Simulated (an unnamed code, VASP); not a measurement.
**Be3H2 in VASP and in the unnamed code**

```
Be H
1.0
     0.00000    2.52298    3.58865
     2.27289    0.00000    3.58865
     2.27289    2.52298    0.00000
Be H
3 2
Direct
  0.20357 0.79643 0.20357
  0.79643 0.20357 0.79643
  0.50000 0.50000 0.50000
  0.75000 0.25000 0.25000
  0.25000 0.75000 0.75000
```

Alike in both runs: task relaxation of cell and atoms; functional PBE; k mesh 6 × 6 × 6; occupations gaussian, width 0.1 eV; no spin polarisation.

|  | VASP | unnamed code |
| --- | --- | --- |
| version | VASP 6.6.1 | unnamed code |
| potentials or method | VASP PAW PBE potentials, release 64 (Be, H) | scalar-relativistic, plane waves, PAW |
| plane-wave cutoff (eV) | 600 | 420 |
| valence electrons in the cell | 8 | 8 |

The unnamed code gave:

| Quantity | Value |
| --- | --- |
| gap on the k mesh at the Fermi level, each at its own relaxed structure (eV) | none |
| relaxed volume (Å³/atom) | 9.81 |
| relaxed length of the cell vector where the two differ most in proportion (Å) | 4.531 |

Which values does VASP return?

gap on the k mesh at the Fermi level, each at its own relaxed structure (eV): none; relaxed volume (Å³/atom): 8.76; relaxed length of the cell vector where the two differ most in proportion (Å): 4.131.

A gap of «none» marks a metal or a gap that the smearing closes. One of these differences is far larger than is usual between the two programs; its cause wasn't traced.

Time and hardware:

|  | VASP | unnamed code |
| --- | --- | --- |
| wall time | not given | 22 s |
| run on | 1 core | 1 thread |
| processor | Intel Xeon 8259CL | Intel Xeon 6975P-C (Granite Rapids) |
| launch command | `mpirun -np 1 vasp_std > vasp.out` | `dft run input.yaml --threads 1 --pin off --max-ram 2560MiB --backend cpu --events-out ev --progress --plain --runs-dir out` |

Each run was timed once on a host shared with other jobs, which can slow it. The unnamed code's time covers its whole relaxation, of 30 steps. The unnamed code was a development build.
